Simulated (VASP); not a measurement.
Input of a VASP 6.6.1 run:

The input POSCAR:

```
Pb
1.0
    5.8595373119      0.0000000000      0.0000000000
   -2.9297686560      5.0745081665      0.0000000000
    0.0000000000      0.0000000000      3.5361311080
Pb
3
Direct
    1.0000000000      1.0000000000      0.0000000000
    0.3333333333      0.6666666667      0.5000000000
    0.6666666667      0.3333333333      0.5000000000
```

The input INCAR.step1:

```
SYSTEM = Pb
ALGO = Normal
EDIFF = 1E-4
ENCUT = 520
GGA = PE
ISMEAR = -1
LASPH = .TRUE.
LCHARG = .FALSE.
LREAL = .FALSE.
LWAVE = .TRUE.
NBANDS = 28
NELM = 100
PREC = Accurate
SIGMA = 0.1
```

INCAR.step2

```
SYSTEM = Pb
ALGO = Normal
EDIFF = 1E-7
ENCUT = 520
ISIF = 2
ISMEAR = -1
ISTART = 1
LASPH = .TRUE.
LCHARG = .FALSE.
LMIXTAU = .TRUE.
LREAL = .FALSE.
LWAVE = .FALSE.
METAGGA = R2SCAN
NBANDS = 28
NELM = 100
PREC = Accurate
SIGMA = 0.1
```

KPOINTS

```
k-points
0
G
  7 7 10
  0 0 0
```

Potentials or basis: VASP PAW PBE potentials, release 64 (Pb_d).

Run with:

```sh
$ cat potpaw_PBE.64/Pb_d/POTCAR > POTCAR
$ cp INCAR.step1 INCAR
$ mpirun -np 1 vasp_std > vasp.out
$ cp INCAR.step2 INCAR
$ mpirun -np 1 vasp_std > vasp.out
```

(1) Predict the pressure.

(2) Predict the band gap on the k mesh.

Results:

(1) -3.7 GPa.

(2) zero (bands 21 and 22 overlap by 3.41 eV).

Caveat: the cell stands under tension; the PAW data sets were made with another functional, which shifts forces and pressure a little; spin-orbit coupling is left out, which moves the levels of the heavy elements.

The r2SCAN single point behind this (3 atoms in its input) took 4.9 min of wall time on one MPI rank of Intel Xeon Platinum 8488C (Sapphire Rapids). The host was shared with other jobs.
